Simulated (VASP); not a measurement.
# SrO (Fm-3m) in VASP: elastic constants with PBEsol

Aim: the elastic constants of SrO with PBEsol.

All numbers are computed with VASP 6.6.1; they aren't measurements. Logs are shortened: lines on timing, memory, paths and dates and some standing lists are left out, and cuts for length are marked.

### 1 The cell of the first run

It takes space group Fm-3m (No. 225, cubic). Conventional cell: a = 5.123 Å, b = 5.123 Å, c = 5.123 Å, α = 90.00°, β = 90.00°, γ = 90.00°. Within 3.4 Å of Sr (site symmetry m-3m) lie 6 O at 2.56 Å. Within 3.4 Å of O (site symmetry m-3m) lie 6 Sr at 2.56 Å.

### 2 Elastic constants, PBEsol

Contents of INCAR:

```
PREC = Accurate
ENCUT = 600
EDIFF = 1E-8
ISMEAR = 0
SIGMA = 0.01
LREAL = False
LASPH = True
NELM = 100
ALGO = Normal
ISIF = 3
LWAVE = False
LCHARG = True
GGA = PS
NBANDS = 15
IBRION = 6
NFREE = 2
POTIM = 0.015
NSW = 1
```

Contents of KPOINTS:

```
Automatic mesh
0
Gamma
  8 8 8
```

Contents of POSCAR:

```
SrO
1.0
    2.5614438832      2.5614438832      0.0000000000
   -2.5614438832      2.5614438832      0.0000000000
    0.0000000000      2.5614438832      2.5614438832
Sr O
1 1
Direct
    0.5000000000      0.5000000000      0.0000000000
    0.0000000000      0.0000000000      0.0000000000
```

Potentials or basis: VASP PAW PBE potentials, release 64 (Sr_sv, O).

The run is started by

```bash
$ cat potpaw_PBE.64/Sr_sv/POTCAR potpaw_PBE.64/O/POTCAR > POTCAR
$ mpirun -np 1 vasp_std > vasp.out
```

OUTCAR:

```text
PREC = Accurate
   ENCUT = 600
   EDIFF = 1E-8
   ISMEAR = 0
   LREAL = False
   LASPH = True
   NELM = 100
   ISIF = 3
   GGA = PS
   IBRION = 6
   NFREE = 2
   POTIM = 0.015
   NSW = 1

 ion  position               nearest neighbor table
   1  0.500  0.500  0.000-   2 2.56   2 2.56   2 2.56   2 2.56   2 2.56   2 2.56
   2  0.000  0.000  0.000-   1 2.56   1 2.56   1 2.56   1 2.56   1 2.56   1 2.56

  LATTYP: Found a face centered cubic cell.
 ALAT       =     5.1228877664

  Lattice vectors:

 A1 = (   0.0000000000,   2.5614438832,   2.5614438832)
 A2 = (   2.5614438832,   0.0000000000,   2.5614438832)
 A3 = (   2.5614438832,   2.5614438832,   0.0000000000)

Analysis of symmetry for initial positions (statically):
=====================================================================
 Subroutine PRICEL returns:
 Original cell was already a primitive cell.

 Routine SETGRP: Setting up the symmetry group for a
 face centered cubic supercell.

 Subroutine GETGRP returns: Found 48 space group operations
 (whereof 48 operations were pure point group operations)
 out of a pool of 48 trial point group operations.

The static configuration has the point symmetry O_h .

Analysis of symmetry for dynamics (positions and initial velocities):
=====================================================================
 Subroutine PRICEL returns:
 Original cell was already a primitive cell.

 Routine SETGRP: Setting up the symmetry group for a
 face centered cubic supercell.

 Subroutine GETGRP returns: Found 48 space group operations
 (whereof 48 operations were pure point group operations)
 out of a pool of 48 trial point group operations.

The dynamic configuration has the point symmetry O_h .

 Subroutine INISYM returns: Found 48 space group operations
 (whereof 48 operations are pure point group operations),
 and found     1 'primitive' translations

----------------------------------------------------------------------------------------

                                     Primitive cell

  volume of cell :      33.6112

  direct lattice vectors                    reciprocal lattice vectors
     2.561443883  2.561443883  0.000000000     0.195202403  0.195202403 -0.195202403
    -2.561443883  2.561443883  0.000000000    -0.195202403  0.195202403 -0.195202403
     0.000000000  2.561443883  2.561443883     0.000000000  0.000000000  0.390404805

  length of vectors
     3.622428679  3.622428679  3.622428679     0.338100479  0.338100479  0.390404805

  position of ions in fractional coordinates (direct lattice)
     0.500000000  0.500000000  0.000000000
     0.000000000  0.000000000  0.000000000

  ion indices of the primitive-cell ions
   primitive index   ion index
                 1           1
                 2           2

----------------------------------------------------------------------------------------

 KPOINTS: Automatic mesh

Automatic generation of k-mesh.
 Grid dimensions read from file:
 generate k-points for:    8    8    8

 Generating k-lattice:

  Cartesian coordinates                     Fractional coordinates (reciprocal lattice)
     0.024400300  0.024400300 -0.024400300     0.125000000  0.000000000  0.000000000
    -0.024400300  0.024400300 -0.024400300     0.000000000  0.125000000  0.000000000
     0.000000000  0.000000000  0.048800601     0.000000000  0.000000000  0.125000000

  Length of vectors
     0.042262560  0.042262560  0.048800601

  Shift w.r.t. Gamma in fractional coordinates (k-lattice)
     0.000000000  0.000000000  0.000000000

 Subroutine IBZKPT returns following result:
 ===========================================

 Found     29 irreducible k-points:

 Following reciprocal coordinates:
            Coordinates               Weight
  0.000000  0.000000  0.000000      1.000000
  0.125000  0.000000  0.000000      8.000000
  0.250000  0.000000  0.000000      8.000000
  0.375000  0.000000  0.000000      8.000000
  0.500000  0.000000  0.000000      4.000000
[... 58 lines left out ...]
     AMIX_MAG =   1.60;   BMIX_MAG =  1.00
  volume/ion in A,a.u.               =      16.81       113.41
  Fermi-wavevector in a.u.,A,eV,Ry     =   1.278262  2.415565 22.231301  1.633955
  Thomas-Fermi vector in A             =   2.410815
   LORBIT       =      0    0 simple, 1 ext, 2 COOP (PROOUT), +10 PAW based schemes
   GGA     = PS    functional components
   LHFCALC =     F    Hartree Fock is set to
   AEXX    =    0.0000 exact exchange contribution
   IVDW    =     0    specifies the selected vdW correction
   LEPSILON=     F    determine dielectric tensor
   LRPA    =     F    only Hartree local field effects (RPA)
 finite differences with symmetry
 non-spin polarized calculation
 Gauss-broadening in eV      SIGMA  =   0.01
  energy-cutoff  :      600.00
  volume of cell :       33.61
 maximum number of plane-waves:      1139
 NGX is ok and might be reduce to    30
   NGX = 15   NGY = 15   NGZ = 15

--------------------------------------- Ionic step        1  -------------------------------------------

 number of electron      15.9999997 magnetization

 Free energy of the ion-electron system (eV)
  ---------------------------------------------------
  ext. energy  EPLUGINS =         0.00000000
  ---------------------------------------------------
  free energy    TOTEN  =       -12.64061830 eV

  energy without entropy =      -12.64061830  energy(sigma->0) =      -12.64061830

------------------------ aborting loop because EDIFF is reached ----------------------------------------

  FORCE on cell =-STRESS in cart. coord.  units (eV):
  Direction    XX          YY          ZZ          XY          YZ          ZX
  --------------------------------------------------------------------------------------
  -------------------------------------------------------------------------------------
  Total        0.1119136      0.1119136      0.1119136      0.0000000     -0.0000000     -0.0000000
  in kB        5.3346853      5.3346853      5.3346853      0.0000000     -0.0000000     -0.0000000
  external PRESSURE =       5.3346853 kB  Pullay stress =       0.0000000 kB
[... 89 lines left out ...]
  FREE ENERGIE OF THE ION-ELECTRON SYSTEM (eV)
  ---------------------------------------------------
  free  energy   TOTEN  =       -12.6341354903 eV

  energy  without entropy=      -12.6341354903  energy(sigma->0) =      -12.63413549

[... ionic steps 4 to 14 ...]

--------------------------------------- Ionic step       15  -------------------------------------------

 number of electron      15.9999997 magnetization

------------------------ aborting loop because EDIFF is reached ----------------------------------------
[... 67 lines left out ...]
--------------------------------------- Ionic step       17  -------------------------------------------

 number of electron      15.9999999 magnetization

 Free energy of the ion-electron system (eV)
  ---------------------------------------------------
  ext. energy  EPLUGINS =         0.00000000
  ---------------------------------------------------
  free energy    TOTEN  =       -12.64037376 eV

  energy without entropy =      -12.64037376  energy(sigma->0) =      -12.64037376

 E-fermi :   1.6402     XC(G=0): -10.3306

 val. band max:        1.5398915904   @ k =   0.0000   0.0000   0.0000
 cond. band min:       4.6887279997   @ k =   0.5000   0.5000   0.0000
 fundamental gap:      3.1488364093
 Fermi energy:         1.6402026731

 k-point     1 :       0.0000    0.0000    0.0000
  band No.  band energies     occupation
      1     -30.6574      2.00000
      2     -13.4722      2.00000
      3     -12.2981      2.00000
      4     -12.2981      2.00000
      5     -12.2975      2.00000
      6       1.5397      2.00000
      7       1.5397      2.00000
      8       1.5399      2.00000
      9       5.4427      0.00000
     10       7.7268      0.00000
     11       7.7277      0.00000
     12       7.7277      0.00000
     13       9.9473      0.00000
     14       9.9488      0.00000
[... 401 lines left out ...]
      2     -14.6934      2.00000
      3     -12.7132      2.00000
      4     -12.5434      2.00000
      5     -11.4707      2.00000
      6      -0.0843      2.00000
      7       0.6536      2.00000
      8       0.7384      2.00000
      9       7.8767      0.00000
     10       8.2297      0.00000
     11      10.9107      0.00000
     12      11.1109      0.00000
     13      13.2703      0.00000
     14      14.5441      0.00000
     15      14.9147      0.00000

 [... further k-points ...]

------------------------ aborting loop because EDIFF is reached ----------------------------------------

  FORCE on cell =-STRESS in cart. coord.  units (eV):
  Direction    XX          YY          ZZ          XY          YZ          ZX
  --------------------------------------------------------------------------------------
  -------------------------------------------------------------------------------------
  Total        0.1166219      0.1107936      0.1107936      0.0000000     -0.0000000      0.0000000
  in kB        5.5591211      5.2812984      5.2812984      0.0000000     -0.0000000      0.0000000
  external PRESSURE =       5.3739060 kB  Pullay stress =       0.0000000 kB
[... 17 lines left out ...]
  FREE ENERGIE OF THE ION-ELECTRON SYSTEM (eV)
  ---------------------------------------------------
  free  energy   TOTEN  =       -12.6403737586 eV

  energy  without entropy=      -12.6403737586  energy(sigma->0) =      -12.64037376

 INTERNAL STRAIN TENSORS FROM STRAINED CELLS
 ============================================

 INTERNAL STRAIN TENSOR FOR ION    1 for displacements in x,y,z  (eV/Angst):
          X           Y           Z          XY          YZ          ZX
  --------------------------------------------------------------------------------
  x     0.00000     0.00000     0.00000    -0.00000     0.00000    -0.00000
  y    -0.00000    -0.00000    -0.00000     0.00000     0.00000    -0.00000
  z     0.00000     0.00000     0.00000     0.00000     0.00000     0.00000

 INTERNAL STRAIN TENSORS FROM DISPLACED ATOMS
 ============================================

 INTERNAL STRAIN TENSOR FOR ION    1 for displacements in x,y,z  (eV/Angst):
          X           Y           Z          XY          YZ          ZX
  --------------------------------------------------------------------------------
  x     0.00000     0.00000     0.00000     0.00000     0.00000     0.00000
  y     0.00000     0.00000     0.00000     0.00000     0.00000     0.00000
  z     0.00000     0.00000     0.00000     0.00000     0.00000     0.00000

 INTERNAL STRAIN TENSOR FOR ION    2 for displacements in x,y,z  (eV/Angst):
          X           Y           Z          XY          YZ          ZX
  --------------------------------------------------------------------------------
  x     0.00000     0.00000     0.00000     0.00000     0.00000     0.00000
  y     0.00000     0.00000     0.00000     0.00000     0.00000     0.00000
  z     0.00000     0.00000     0.00000     0.00000     0.00000     0.00000

 Eigenvectors and eigenvalues of the dynamical matrix
 ----------------------------------------------------

   1 f  =    6.290227 THz    39.522661 2PiTHz  209.819385 cm-1    26.014277 meV
             X         Y         Z           dx          dy          dz
      0.000000  2.561444  0.000000     0.000000    0.393398   -0.000000
      0.000000  0.000000  0.000000    -0.000000   -0.919368    0.000000
[... 21 lines left out ...]
   6 f/i=    0.003060 THz     0.019226 2PiTHz    0.102068 cm-1     0.012655 meV
             X         Y         Z           dx          dy          dz
      0.000000  2.561444  0.000000     0.029492    0.219601   -0.892269
      0.000000  0.000000  0.000000     0.012620    0.093967   -0.381802

--------------------------------------------------------------------------------------------------------

 ELASTIC MODULI CONTR FROM IONIC RELAXATION (kBar)
 Direction    XX          YY          ZZ          XY          YZ          ZX
 --------------------------------------------------------------------------------
 XX           0.0000      0.0000      0.0000      0.0000      0.0000      0.0000
 YY           0.0000      0.0000      0.0000      0.0000      0.0000      0.0000
 ZZ           0.0000      0.0000      0.0000      0.0000      0.0000      0.0000
 XY           0.0000      0.0000      0.0000      0.0000      0.0000      0.0000
 YZ           0.0000      0.0000      0.0000      0.0000      0.0000      0.0000
 ZX           0.0000      0.0000      0.0000      0.0000      0.0000      0.0000
 --------------------------------------------------------------------------------

 TOTAL ELASTIC MODULI (kBar)
 Direction    XX          YY          ZZ          XY          YZ          ZX
 --------------------------------------------------------------------------------
 XX        1907.3139    479.8156    479.8156     -0.0000      0.0000      0.0000
 YY         479.8156   1907.3139    479.8156     -0.0000     -0.0000      0.0000
 ZZ         479.8156    479.8156   1907.3139      0.0000     -0.0000      0.0000
 XY          -0.0000     -0.0000      0.0000    545.2796      0.0000     -0.0000
 YZ           0.0000     -0.0000     -0.0000      0.0000    545.2796      0.0000
 ZX           0.0000      0.0000      0.0000     -0.0000      0.0000    545.2796
 --------------------------------------------------------------------------------
```

Run time: 13 min. Hardware: 1 thread of Intel Xeon Platinum 8259CL at 2.50GHz (Skylake/Cascade Lake), shared host; peak memory 0.29 GiB.

Results:

```yaml
Elastic_constants_C11_C12_C44: 191, 49, 55 GPa
Voigt_bulk_modulus: 96 GPa
Highest_phonon_frequency_at_Γ_LO-TO_splitting_left_out: 210 cm⁻¹
```

Phonon frequencies in cm⁻¹ (negative: imaginary):
| q point | frequencies |
| --- | --- |
| (0.000, 0.000, 0.000) | 0 0 0 210 210 210 |

Elastic tensor in Voigt notation (GPa, in the Cartesian axes of the cell as first typed):
```
191  49  49   0   0   0
 49 191  49   0   0   0
 49  49 191   0   0   0
  0   0   0  55   0   0
  0   0   0   0  55   0
  0   0   0   0   0  55
```

Clamped-ion elastic tensor (GPa):
```
191  49  49   0   0   0
 49 191  49   0   0   0
 49  49 191   0   0   0
  0   0   0  55   0   0
  0   0   0   0  55   0
  0   0   0   0   0  55
```

On the elastic constants: the cell is under a pressure of 0.53 GPa, the mean of the first three numbers on OUTCAR's first "in kB" line. VASP's IBRION = 6 tables leave the pressure out of the nine constants of the upper-left block (C11, C12, …, C33). This is a convention, and it matters only for a stressed cell: the moduli and the test of stability need the slopes of stress against strain, which include it. So 0.53 GPa was added to those nine, and the others, such as C44, are unchanged. The table in the OUTCAR excerpt is as VASP printed it.

Caveat: the PAW data sets were made with another functional, which shifts forces and pressure a little.
